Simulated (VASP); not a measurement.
# TiCo (Pm-3m) in VASP: notebook

Aim: see how the results for TiCo move with the level of theory and the settings. Levels: PBE0, RPBE+D3(BJ), PBEsol+D4, RPBE+D4. Tasks: single point.

Everything below comes from runs of VASP 6.6.1. Logs are shortened: lines on timing, memory, paths and dates and some standing lists are left out, and cuts for length are marked.

## 1. The cell of the first run

It takes space group Pm-3m (No. 221, cubic). The conventional cell has a = 3.020 Å, b = 3.020 Å, c = 3.020 Å, α = 90.00°, β = 90.00°, γ = 90.00°. Co (site symmetry m-3m) has 8 Ti at 2.61 Å and 6 Co at 3.02 Å within 3.4 Å. Ti (site symmetry m-3m) has 8 Co at 2.61 Å and 6 Ti at 3.02 Å within 3.4 Å.

## 2. Single point, PBE0, collinear spin, ferromagnetic start

POSCAR

```
TiCo
1.0
    3.0195082372      0.0000000000      0.0000000000
    0.0000000000      3.0195082372      0.0000000000
    0.0000000000      0.0000000000      3.0195082372
Co Ti
1 1
Direct
    0.5000000000      0.5000000000      0.5000000000
    0.0000000000      0.0000000000      0.0000000000
```

INCAR.step1

```
PREC     = Accurate       # precision mode
ENCUT    = 520            # plane-wave cutoff, eV
EDIFF    = 1E-5           # SCF threshold, eV
ISMEAR   = -1             # smearing method
SIGMA    = 0.05           # smearing width, eV
LREAL    = F              # projectors in reciprocal space
LASPH    = T              # aspherical terms in the spheres
NELM     = 150            # most SCF steps
ALGO     = Normal         # electronic algorithm
ISIF     = 2              # what is computed and relaxed
LWAVE    = T              # write WAVECAR
LCHARG   = F              # write CHGCAR
ISPIN    = 2              # spin polarisation
MAGMOM   = 2 1            # initial moments
LORBIT   = 11             # projections on sites
LMAXMIX  = 4              # l up to which the mixer works
NBANDS   = 22             # bands
GGA      = PE             # functional
```

INCAR.step2

```
PREC     = Accurate       # precision mode
ENCUT    = 520            # plane-wave cutoff, eV
EDIFF    = 1E-6           # SCF threshold, eV
ISMEAR   = -1             # smearing method
SIGMA    = 0.05           # smearing width, eV
LREAL    = F              # projectors in reciprocal space
LASPH    = T              # aspherical terms in the spheres
NELM     = 150            # most SCF steps
ALGO     = Normal         # electronic algorithm
ISIF     = 2              # what is computed and relaxed
LWAVE    = F              # write WAVECAR
LCHARG   = F              # write CHGCAR
ISPIN    = 2              # spin polarisation
MAGMOM   = 2 1            # initial moments
LORBIT   = 11             # projections on sites
LMAXMIX  = 4              # l up to which the mixer works
GGA      = PE             # functional
LHFCALC  = T              # exact exchange
AEXX     = 0.25           # exact-exchange fraction
PRECFOCK = Normal       
NBANDS   = 22             # bands
ISTART   = 1
```

KPOINTS

```
regular mesh
0
Gamma
  5 5 5
```

Potentials or basis: VASP PAW PBE potentials, release 64 (Co, Ti_sv).

Launch:

```
$ cat potpaw_PBE.64/Co/POTCAR potpaw_PBE.64/Ti_sv/POTCAR > POTCAR
$ cp INCAR.step1 INCAR
$ mpirun -np 1 vasp_std > vasp.out
$ cp INCAR.step2 INCAR
$ mpirun -np 1 vasp_std > vasp.out
```

OUTCAR:

```text
PREC = Accurate
   ENCUT = 520
   EDIFF = 1E-6
   ISMEAR = -1
   LREAL = F
   LASPH = T
   NELM = 150
   ISIF = 2
   ISPIN = 2
   LORBIT = 11
   GGA = PE
   LHFCALC = T
   AEXX = 0.25
   PRECFOCK = Normal
   ISTART = 1

 ion  position               nearest neighbor table
   1  0.500  0.500  0.500-   2 2.61   2 2.61   2 2.61   2 2.61   2 2.61   2 2.61   2 2.61   2 2.61

   2  0.000  0.000  0.000-   1 2.61   1 2.61   1 2.61   1 2.61   1 2.61   1 2.61   1 2.61   1 2.61

  LATTYP: Found a simple cubic cell.
 ALAT       =     3.0195082372

  Lattice vectors:

 A1 = (   3.0195082372,   0.0000000000,   0.0000000000)
 A2 = (   0.0000000000,   3.0195082372,   0.0000000000)
 A3 = (   0.0000000000,   0.0000000000,   3.0195082372)

Analysis of symmetry for initial positions (statically):
=====================================================================
 Subroutine PRICEL returns:
 Original cell was already a primitive cell.

 Routine SETGRP: Setting up the symmetry group for a
 simple cubic supercell.

 Subroutine GETGRP returns: Found 48 space group operations
 (whereof 48 operations were pure point group operations)
 out of a pool of 48 trial point group operations.

The static configuration has the point symmetry O_h .

Analysis of symmetry for dynamics (positions and initial velocities):
=====================================================================
 Subroutine PRICEL returns:
 Original cell was already a primitive cell.

 Routine SETGRP: Setting up the symmetry group for a
 simple cubic supercell.

 Subroutine GETGRP returns: Found 48 space group operations
 (whereof 48 operations were pure point group operations)
 out of a pool of 48 trial point group operations.

The dynamic configuration has the point symmetry O_h .

Analysis of structural, dynamic, and magnetic symmetry:
=====================================================================
 Subroutine PRICEL returns:
 Original cell was already a primitive cell.

 Routine SETGRP: Setting up the symmetry group for a
 simple cubic supercell.

 Subroutine GETGRP returns: Found 48 space group operations
 (whereof 48 operations were pure point group operations)
 out of a pool of 48 trial point group operations.

The overall configuration has the point symmetry O_h .

 Subroutine INISYM returns: Found 48 space group operations
[... 107 lines left out ...]
   GGA     = PE    functional components
   LHFCALC =     T    Hartree Fock is set to
   PRECFOCK=normal    Normal, Fast or Accurate (Low or Medium for compatibility)
   ENCUT4O =  -1.0   cutoff for four orbital integrals eV
   NKREDX  =     1    reduce k-point grid by
   NKREDY  =     1    reduce k-point grid by
   NKREDZ  =     1    reduce k-point grid by
   AEXX    =    0.2500 exact exchange contribution
   HFSCREEN=    0.0000 screening length (either q_TF or 0.3 A-1)
   HFSCREENC=   0.0000 screening length for correlation (either q_TF or 0.3 A-1)
   ENCUTFOCK=  -1.0 apply spherical cutoff to Coloumb kernel
   IVDW    =     0    specifies the selected vdW correction
   LEPSILON=     F    determine dielectric tensor
   LRPA    =     F    only Hartree local field effects (RPA)
 spin polarized calculation
  energy-cutoff  :      520.00
  volume of cell :       27.53
 maximum number of plane-waves:       749
 NGX is ok and might be reduce to    24

 number of electron      20.9999996 magnetization       0.9999994

 Free energy of the ion-electron system (eV)
  ---------------------------------------------------
  ext. energy  EPLUGINS =         0.00000000
  ---------------------------------------------------
  free energy    TOTEN  =       -21.69501191 eV

  energy without entropy =      -21.69175144  energy(sigma->0) =      -21.69338168

 E-fermi :   9.3168     XC(G=0):  -9.7340

 val. band max:        9.2999911363   @ k =   0.4000   0.4000   0.0000
 cond. band min:      10.2766568684   @ k =   0.4000   0.2000   0.0000
 fundamental gap:      0.9766657321
 Fermi energy:         9.3168158423

 spin component 1

 k-point     1 :       0.0000    0.0000    0.0000
  band No.  band energies     occupation
      1     -52.8567      1.00000
      2     -27.2531      1.00000
      3     -27.2531      1.00000
      4     -27.2531      1.00000
      5       0.3894      1.00000
      6       2.9202      1.00000
[... 239 lines left out ...]
     21      22.4674      0.00000
     22      26.2779      0.00000
 Fermi energy:         9.3168158423

 spin component 2

 k-point     1 :       0.0000    0.0000    0.0000
  band No.  band energies     occupation
      1     -53.3656      1.00000
      2     -27.8119      1.00000
      3     -27.8119      1.00000
      4     -27.8119      1.00000
      5      -0.0225      1.00000
      6       5.6167      1.00000
[... 239 lines left out ...]
     21      22.2964      0.00000
     22      25.7679      0.00000

------------------------ aborting loop because EDIFF is reached ----------------------------------------

  FORCE on cell =-STRESS in cart. coord.  units (eV):
  Direction    XX          YY          ZZ          XY          YZ          ZX
  --------------------------------------------------------------------------------------
  -------------------------------------------------------------------------------------
  Total       -0.1124230     -0.1124230     -0.1124230     -0.0000000     -0.0000000      0.0000000
  in kB       -6.5427024     -6.5427024     -6.5427024     -0.0000000     -0.0000000      0.0000000
  external PRESSURE =      -6.5427024 kB  Pullay stress =       0.0000000 kB

 VOLUME and BASIS-vectors are now :
 -----------------------------------------------------------------------------
  energy-cutoff  :      520.00
  volume of cell :       27.53
      direct lattice vectors                 reciprocal lattice vectors
     3.019508237  0.000000000  0.000000000     0.331179756  0.000000000  0.000000000
     0.000000000  3.019508237  0.000000000     0.000000000  0.331179756  0.000000000
     0.000000000  0.000000000  3.019508237     0.000000000  0.000000000  0.331179756

 POSITION                                       TOTAL-FORCE (eV/Angst)
 -----------------------------------------------------------------------------------
      1.50975      1.50975      1.50975         0.000000      0.000000      0.000000
      0.00000      0.00000      0.00000         0.000000      0.000000      0.000000
 -----------------------------------------------------------------------------------
    total drift:                                0.000000      0.000000      0.000000

  FREE ENERGIE OF THE ION-ELECTRON SYSTEM (eV)
  ---------------------------------------------------
  free  energy   TOTEN  =       -21.6950119143 eV

  energy  without entropy=      -21.6917514361  energy(sigma->0) =      -21.69338168

 total charge

# of ion       s       p       d       tot
------------------------------------------
    1        0.531   0.520   7.213   8.264
    2        2.244   6.203   1.711  10.157
--------------------------------------------------
tot          2.775   6.723   8.924  18.422

 magnetization (x)

# of ion       s       p       d       tot
------------------------------------------
    1        0.036  -0.043   1.773   1.765
    2       -0.010  -0.051  -0.444  -0.505
--------------------------------------------------
tot          0.026  -0.094   1.328   1.260
```

OUTCAR.step1:

```text
PREC = Accurate
   ENCUT = 520
   EDIFF = 1E-5
   ISMEAR = -1
   LREAL = F
   LASPH = T
   NELM = 150
   ISIF = 2
   ISPIN = 2
[... 731 lines left out ...]

  energy  without entropy=      -15.6670515141  energy(sigma->0) =      -15.67084885

 total charge

# of ion       s       p       d       tot
------------------------------------------
    1        0.517   0.442   7.277   8.235
    2        2.240   6.171   1.826  10.237
--------------------------------------------------
tot          2.756   6.613   9.103  18.472

 magnetization (x)

# of ion       s       p       d       tot
------------------------------------------
    1        0.029  -0.003   1.000   1.026
    2       -0.003  -0.014  -0.041  -0.057
--------------------------------------------------
tot          0.027  -0.017   0.959   0.969
```

OSZICAR.step1:

```text
N       E                     dE             d eps       ncg     rms          rms(c)
DAV:   1     0.166436756704E+03    0.16644E+03   -0.97288E+03   880   0.121E+03
DAV:   2    -0.691793365735E+01   -0.17335E+03   -0.16514E+03   904   0.303E+02
DAV:   3    -0.172849741991E+02   -0.10367E+02   -0.10160E+02  1060   0.785E+01
DAV:   4    -0.176057905637E+02   -0.32082E+00   -0.32034E+00  1094   0.122E+01
DAV:   5    -0.176137200354E+02   -0.79295E-02   -0.79290E-02  1056   0.186E+00    0.148E+01
DAV:   6    -0.164510785992E+02    0.11626E+01   -0.96567E+00  1008   0.412E+01    0.953E+00
DAV:   7    -0.178237212470E+02   -0.13726E+01   -0.18537E+01  1090   0.352E+01    0.203E+01
DAV:   8    -0.156374700861E+02    0.21863E+01   -0.11404E+01  1028   0.247E+01    0.201E+00
DAV:   9    -0.156643670888E+02   -0.26897E-01   -0.26553E-01  1196   0.384E+00    0.194E+00
DAV:  10    -0.156784201222E+02   -0.14053E-01   -0.73566E-02  1154   0.239E+00    0.142E+00
DAV:  11    -0.156778559131E+02    0.56421E-03   -0.21617E-02  1126   0.118E+00    0.755E-01
DAV:  12    -0.156749903121E+02    0.28656E-02   -0.77451E-03  1204   0.678E-01    0.316E-01
DAV:  13    -0.156748119706E+02    0.17834E-03   -0.72270E-04  1100   0.181E-01    0.203E-01
DAV:  14    -0.156746409187E+02    0.17105E-03   -0.14825E-03  1172   0.224E-01    0.489E-02
DAV:  15    -0.156746461772E+02   -0.52585E-05   -0.60264E-05   966   0.487E-02
   1 F= -.15674646E+02 E0= -.15670849E+02  d E =-.759466E-02  mag=     0.9043
```

Wall time 79 min (1 thread of AMD EPYC 7R13 (Zen 3), shared host); peak memory 0.14 GiB.

Results:

| Property | Result |
| --- | --- |
| Free energy | -21.6950 eV |
| Pressure | -0.7 GPa |
| Band gap on the k mesh | zero (filled and empty bands overlap) |
| Net moment | 1.00 μB per cell |
| Site moments | Co +1.76; Ti -0.51 μB |
| Valence electrons inside the program's atomic spheres | Co 8.26; Ti 10.16 |

Caveat: the k points lie up to 0.42 Å⁻¹ apart, too coarse for converged energies and pressures of a metal; the PAW data sets were made with another functional, which shifts forces and pressure a little.

## 3. Single point, RPBE+D3(BJ), collinear spin, ferromagnetic start

This run uses another cell than the first one, of 11.02 Å³/atom.

INCAR

```
SYSTEM = TiCo
ALGO = Normal ; EDIFF = 1E-6
ENCUT = 520 ; GGA = RP
ISIF = 2 ; ISMEAR = -1
ISPIN = 2 ; IVDW = 12
LASPH = .TRUE. ; LCHARG = .TRUE.
LELF = .TRUE. ; LMAXMIX = 4
LORBIT = 11 ; LREAL = .FALSE.
LVHAR = .TRUE. ; LWAVE = .FALSE.
MAGMOM = 2 1 ; NBANDS = 22
NELM = 150 ; PREC = Accurate
SIGMA = 0.05
```

KPOINTS

```
k-points
0
G
  9 9 9
  0 0 0
```

POSCAR

```
TiCo
1.0
    2.8041087651      0.0000000000      0.0000000000
    0.0000000000      2.8041087651      0.0000000000
    0.0000000000      0.0000000000      2.8041087651
Co Ti
1 1
Direct
    0.5000000000      0.5000000000      0.5000000000
    0.0000000000      0.0000000000      0.0000000000
```

Potentials or basis: VASP PAW PBE potentials, release 64 (Co, Ti_sv).

Launch:

```
$ cat potpaw_PBE.64/Co/POTCAR potpaw_PBE.64/Ti_sv/POTCAR > POTCAR
$ mpirun -np 1 vasp_std > vasp.out
```

Run time: 16 s. Hardware: 1 thread of Intel Xeon 6975P-C (Granite Rapids), shared host; peak memory 0.17 GiB.

The run converged. Its results:

```yaml
Free_energy: -21.3083 eV
Pressure: -1.1 GPa
Net_moment: 0.50 μB per cell
Site_moments: Co +0.49; Ti +0.02 μB
Valence_electrons_inside_the_program's_atomic_spheres: Co 8.66; Ti 10.60
Dispersion_energy_per_atom: -3.624 eV
```

Levels at points of the mesh, in eV from the Fermi level:
Spin up:
```
           k point  band 8  band 9  band 10  band 11  band 12  band 13
(0.00, 0.00, 0.00)   -2.10   -2.10    -2.10     0.72     0.72     3.34
```
Spin down:
```csv
k point,band 7,band 8,band 9,band 10,band 11,band 12,band 13,band 14
"(0.00, 0.00, 0.00)",-4.78,-1.81,-1.81,-1.81,1.06,1.06,3.43,3.43
```

Caveat: the dispersion term is far too large for a dense solid, which distorts pressure and volume; the PAW data sets were made with another functional, which shifts forces and pressure a little.

## 4. Single point, PBEsol+D4, collinear spin, ferromagnetic start

This run uses another cell than the first one, of 12.53 Å³/atom.

INCAR

```
PREC = Accurate
ENCUT = 520
EDIFF = 1E-7
ISMEAR = -1
SIGMA = 0.05
LREAL = F
LASPH = T
NELM = 150
ALGO = Normal
ISIF = 2
LWAVE = F
LCHARG = F
ISPIN = 2
MAGMOM = 2 1
LORBIT = 11
LMAXMIX = 4
GGA = PS
IVDW = 13
NBANDS = 22
```

KPOINTS

```
Automatic mesh
0
Gamma
  9 9 9
```

POSCAR

```
TiCo
1.0
    2.9265649823      0.0000000000      0.0000000000
    0.0000000000      2.9265649823      0.0000000000
    0.0000000000      0.0000000000      2.9265649823
Co Ti
1 1
Direct
    0.5000000000      0.5000000000      0.5000000000
    0.0000000000      0.0000000000      0.0000000000
```

Launch:

```
$ cat potpaw_PBE.64/Co/POTCAR potpaw_PBE.64/Ti_sv/POTCAR > POTCAR
$ mpirun -np 1 vasp_std > vasp.out
```

It took 18 s on 1 thread of Intel Xeon 6975P-C (Granite Rapids), shared host; peak memory 0.16 GiB.

It converged, with:

| Item | Value |
| --- | --- |
| Free energy | -17.2903 eV |
| Pressure | -0.6 GPa |
| Net moment | 0.56 μB per cell |
| Site moments | Co +0.60; Ti -0.02 μB |
| Valence electrons inside the program's atomic spheres | Co 8.40; Ti 10.38 |
| Dispersion energy per atom | -0.187 eV |

Levels at points of the mesh, in eV from the Fermi level:
Spin up:
```csv
k point,band 8,band 9,band 10,band 11,band 12,band 13
"(0.00, 0.00, 0.00)",-1.83,-1.83,-1.83,0.61,0.61,2.89
```
Spin down:
| k point | band 7 | band 8 | band 9 | band 10 | band 11 | band 12 | band 13 | band 14 |
| --- | --- | --- | --- | --- | --- | --- | --- | --- |
| (0.00, 0.00, 0.00) | -3.97 | -1.46 | -1.46 | -1.46 | 0.95 | 0.95 | 2.96 | 2.96 |

Caveat: the PAW data sets were made with another functional, which shifts forces and pressure a little.

## 5. Single point, RPBE+D4, collinear spin, ferromagnetic start

This run uses another cell than the first one, of 13.09 Å³/atom.

INCAR

```
PREC = Accurate
ENCUT = 520
EDIFF = 1E-7
ISMEAR = -1
SIGMA = 0.05
LREAL = False
LASPH = True
NELM = 150
ALGO = Normal
ISIF = 2
LWAVE = False
LCHARG = True
ISPIN = 2
MAGMOM = 2 1
LORBIT = 11
LMAXMIX = 4
GGA = RP
IVDW = 13
LELF = True
LVHAR = True
NBANDS = 22
```

KPOINTS is that of step 4.

POSCAR

```
TiCo
1.0
    2.9694488200      0.0000000000      0.0000000000
    0.0000000000      2.9694488200      0.0000000000
    0.0000000000      0.0000000000      2.9694488200
Co Ti
1 1
Direct
    0.5000000000      0.5000000000      0.5000000000
    0.0000000000      0.0000000000      0.0000000000
```

Launch:

```
$ cat potpaw_PBE.64/Co/POTCAR potpaw_PBE.64/Ti_sv/POTCAR > POTCAR
$ mpirun -np 1 vasp_std > vasp.out
```

Wall time 20 s (1 thread of Intel Xeon 6975P-C (Granite Rapids), shared host); peak memory 0.17 GiB.

The run converged. Its results:

```yaml
Free_energy: -15.8767 eV
Pressure: -0.6 GPa
Net_moment: 0.81 μB per cell
Site_moments: Co +0.90; Ti -0.03 μB
Valence_electrons_inside_the_program's_atomic_spheres: Co 8.32; Ti 10.30
Dispersion_energy_per_atom: -0.584 eV
```

Levels at points of the mesh, in eV from the Fermi level:
Spin up:
| k point | band 7 | band 8 | band 9 | band 10 | band 11 | band 12 | band 13 | band 14 | band 15 | band 16 |
| --- | --- | --- | --- | --- | --- | --- | --- | --- | --- | --- |
| (0.00, 0.00, 0.00) | -4.28 | -1.93 | -1.93 | -1.93 | 0.48 | 0.48 | 2.70 | 2.70 | 2.70 | 9.04 |
Spin down:
| k point | band 8 | band 9 | band 10 | band 11 | band 12 | band 13 |
| --- | --- | --- | --- | --- | --- | --- |
| (0.00, 0.00, 0.00) | -1.40 | -1.40 | -1.40 | 1.02 | 1.02 | 2.80 |

Caveat: the PAW data sets were made with another functional, which shifts forces and pressure a little.

## 6. Summary

| level | cell | k mesh | grid for exact exchange (PRECFOCK) | share of exact exchange | gap on the mesh (eV) | pressure (GPa) | moment (μB) |
| --- | --- | --- | --- | --- | --- | --- | --- |
| PBE0 | a = 3.020 Å, 2 atoms | 5 × 5 × 5 | Normal | 0.25 | none | -0.7 | 1.00 |
| RPBE+D3(BJ) | a = 2.804 Å, 2 atoms | 9 × 9 × 9 | - | - | none | -1.1 | 0.50 |
| PBEsol+D4 | a = 2.927 Å, 2 atoms | 9 × 9 × 9 | - | - | none | -0.6 | 0.56 |
| RPBE+D4 | a = 2.969 Å, 2 atoms | 9 × 9 × 9 | - | - | none | -0.6 | 0.81 |

Alike in all rows: task single point; potentials or basis VASP PAW PBE potentials, release 64 (Co, Ti_sv); spin collinear, ferromagnetic start; cutoff (eV) 520; smearing fermi-dirac 0.05 eV.

Caveats: some runs use coarse meshes; the PAW data sets were made with another functional, which shifts forces and pressure a little; the dispersion term is far too large for a dense solid, which distorts pressure and volume (at least some runs).

Absolute energies hang on the potentials; compare differences alone.

The gap in the log of VASP goes by the Fermi energy; the results here count the filled bands.